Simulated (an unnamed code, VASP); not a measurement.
## Two plane-wave programs on NiO

```xyz
2
Lattice="0.0000 2.0913 2.0913 2.0913 0.0000 2.0913 2.0913 2.0913 0.0000" Properties=species:S:1:pos:R:3 pbc="T T T"
Ni    0.0000    0.0000    0.0000
O     2.0913    2.0913    2.0913
```

Alike in both runs: task single point; functional LDA; k mesh 10 × 10 × 10; occupations gaussian, width 0.05 eV; collinear spin; Hubbard terms Ni d U = 6.2 eV.

|  | VASP | unnamed code |
| --- | --- | --- |
| version | VASP 6.6.1 | unnamed code |
| potentials or method | VASP PAW LDA potentials, release 64 (Ni, O) | scalar-relativistic, plane waves, PAW |
| plane-wave cutoff (eV) | 600 | 420 |
| valence electrons in the cell | 16 | 24 |

|  | VASP | unnamed code | unnamed code less VASP |
| --- | --- | --- | --- |
| gap on the k mesh at the Fermi level (eV) | 1.80 | 1.57 | -0.227 |
| least direct gap on the mesh (eV) | 2.50 | 2.27 | -0.222 |
| pressure (GPa) | -17.5 | -6.2 | +11.26 |
| net moment per atom (μB) | 1.00 | 1.00 | 0.000 |
| size of the moment on the site where the two differ most (μB) | 1.78 | 1.69 | -0.093 |

LDA's correlation is that of Perdew and Zunger in VASP and of Perdew and Wang (1992) in the unnamed code. Site moments also hang on the region over which each program counts them. The programs project onto different local orbitals, so the same U acts differently, and such runs can settle in different states. VASP's potentials hold 16 valence electrons a cell and the unnamed code's 24, so a difference there can come from the potentials and not from the codes.

Run times:

|  | VASP | unnamed code |
| --- | --- | --- |
| wall time | not given | 1.5 s |
| run on | 1 core | 4 threads |
| processor | Intel Xeon 8259CL | Arm Neoverse V1 |
| launch command | `mpirun -np 1 vasp_std > vasp.out` | `dft run input.yaml --threads 4 --pin off --max-ram 8192MiB --backend cpu --events-out ev --progress --plain --runs-dir out` |

Each run was timed once on a shared host, so it is rough. A run may also have computed things that aren't shown. The unnamed code was a development build. These times show the scale of the cost.
